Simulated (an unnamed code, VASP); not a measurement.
## Two plane-wave programs on MgO2

Contents of INCAR:

```
PREC = Accurate
ENCUT = 840
EDIFF = 1E-6
ISMEAR = 0
SIGMA = 0.05
LREAL = False
LASPH = True
NELM = 120
ALGO = Normal
ISIF = 2
LWAVE = False
LCHARG = False
GGA = PS
NBANDS = 18
GGA_COMPAT = False
```

Contents of KPOINTS:

```
regular mesh
0
Gamma
  12 12 12
```

The input POSCAR:

```
MgO2
1.0
    1.5806896008      0.9126115665      3.3891595087
   -1.5806896008      0.9126115665      3.3891595087
    0.0000000000     -1.8252231330      3.3891595087
Mg O
1 2
Direct
    0.0000000000      0.0000000000      0.0000000000
    0.4287860000      0.4287860000      0.4287860000
    0.5712140000      0.5712140000      0.5712140000
```

Input for the unnamed code:

```yaml
crystal:
  lattice:
    - [1.5806896008, 0.9126115665, 3.3891595087]
    - [-1.5806896008, 0.9126115665, 3.3891595087]
    - [0.0, -1.825223133, 3.3891595087]
  atoms:
    - { symbol: Mg, position: [0.0, 0.0, 0.0] }
    - { symbol: O, position: [0.428786, 0.428786, 0.428786] }
    - { symbol: O, position: [0.571214, 0.571214, 0.571214] }
basis:
  ecutwfc: 420
kpoints:
  mp_grid: { grid: [12, 12, 12] }
hamiltonian:
  xc: pbesol
scf:
  occupations: { method: gaussian, width: 0.05 }
output:
  forces: true
  stress: true
  eigenvalues: true
```

Change from the starting cell: strain -0.015 along x and y, -0.030 along z, atoms carried along.

Alike in both runs: task single point; functional PBEsol; k mesh 12 × 12 × 12; occupations gaussian, width 0.05 eV; no spin polarisation.

|  | VASP | unnamed code |
| --- | --- | --- |
| version | VASP 6.6.1 | unnamed code |
| potentials or method | VASP PAW PBE potentials, release 64 (Mg_sv, O) | scalar-relativistic, plane waves, PAW |
| plane-wave cutoff (eV) | 840 | 420 |
| valence electrons in the cell | 22 | 22 |

The unnamed code gave:

| Quantity | Value |
| --- | --- |
| gap on the k mesh at the Fermi level (eV) | 2.85 |
| least direct gap on the mesh (eV) | 2.85 |
| pressure (GPa) | 4.5 |
| traceless stress, the component that is largest in VASP (GPa) | 5.89 |
| rms of the force components (eV/Å) | 0.185 |

What did VASP give for the same quantities?

gap on the k mesh at the Fermi level (eV): 2.82; least direct gap on the mesh (eV): 2.82; pressure (GPa): 5.0; traceless stress, the component that is largest in VASP (GPa): 6.83; rms of the force components (eV/Å): 0.258.

VASP's potentials were made for PBE, not for PBEsol. Atom by atom the forces differ by 0.073 eV/Å (rms over components).

How long it took:

|  | unnamed code | VASP |
| --- | --- | --- |
| wall time | 3.4 s | not given |
| run on | 1 thread | 1 core |
| processor | Arm Neoverse V2 | Intel Xeon Platinum 8259CL (Skylake/Cascade Lake) |
| launch command | `dft run input.yaml --threads 1 --pin off --max-ram 2560MiB --backend cpu --events-out ev --progress --plain --runs-dir out` | `mpirun -np 1 vasp_std > vasp.out` |

Each time is that of a single run on a host shared with other jobs, which can slow it. A run may also have computed things that aren't shown. The unnamed code was a development build. These times show the scale of the cost.
